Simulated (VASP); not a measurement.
A run of VASP 6.6.1 is set up as follows.

POSCAR

```
LiGaSiH
1.0
    1.8597484927      3.2211788787      0.0000000000
   -1.8597484927      3.2211788787      0.0000000000
    0.0000000000      0.0000000000      4.4427750000
Li Ga H Si
1 1 1 1
Direct
    0.0000000000      0.0000000000     -0.0117141308
    0.6666666667      0.6666666667      0.5867107566
    0.6666666667      0.6666666667      0.9529725786
    0.3333333333      0.3333333333      0.3689307957
```

INCAR.step1

```
SYSTEM = LiGaSiH
  ALGO = Normal
  EDIFF = 1E-5
  ENCUT = 830
  GGA = PE
  GGA_COMPAT = .FALSE.
  ISMEAR = 1
  LASPH = .TRUE.
  LCHARG = .FALSE.
  LREAL = .FALSE.
  LWAVE = .TRUE.
  NBANDS = 18
  NELM = 120
  PREC = Accurate
  SIGMA = 0.2212
```

File INCAR.step2:

```
SYSTEM = LiGaSiH
  ALGO = Normal
  EDIFF = 1E-6
  ENCUT = 830
  GGA_COMPAT = .FALSE.
  ISIF = 2
  ISMEAR = 1
  ISTART = 1
  LASPH = .TRUE.
  LCHARG = .TRUE.
  LELF = .TRUE.
  LMIXTAU = .TRUE.
  LREAL = .FALSE.
  LVHAR = .TRUE.
  LWAVE = .FALSE.
  METAGGA = R2SCAN
  NBANDS = 18
  NELM = 120
  PREC = Accurate
  SIGMA = 0.2212
```

KPOINTS

```
k-points
0
G
  6 6 6
  0 0 0
```

Potentials or basis: VASP PAW PBE potentials, release 64 (Li_sv, Ga_d, H, Si).

Command:

```bash
$ cat potpaw_PBE.64/Li_sv/POTCAR potpaw_PBE.64/Ga_d/POTCAR potpaw_PBE.64/H/POTCAR potpaw_PBE.64/Si/POTCAR > POTCAR
$ cp INCAR.step1 INCAR
$ mpirun -np 1 vasp_std > vasp.out
$ cp INCAR.step2 INCAR
$ mpirun -np 1 vasp_std > vasp.out
```

Question: What does it give for the band gap on the k mesh?

Answer: Zero (an odd number of electrons rules out a gap without spin polarisation).

Question: Predict the largest force.

Answer: 0.028 eV/Å.

Question: Predict the pressure.

Answer: 7.4 GPa.

Forces in eV/Å, atoms in the order of the input:
```
Li   0.000  0.000 -0.002
Ga   0.000  0.000 -0.017
H    0.000  0.000  0.028
Si   0.000  0.000 -0.010
```

Caveat: the cell stands under pressure; the PAW data sets were made with another functional, which shifts forces and pressure a little; an odd number of electrons without spin polarisation forces a metal; a magnetic or distorted state may lie lower.

Timing: the r2SCAN single point behind this (4 atoms in its input) took 3.8 min of wall time on one MPI rank of Intel Xeon 8481C. The host was shared with other jobs.
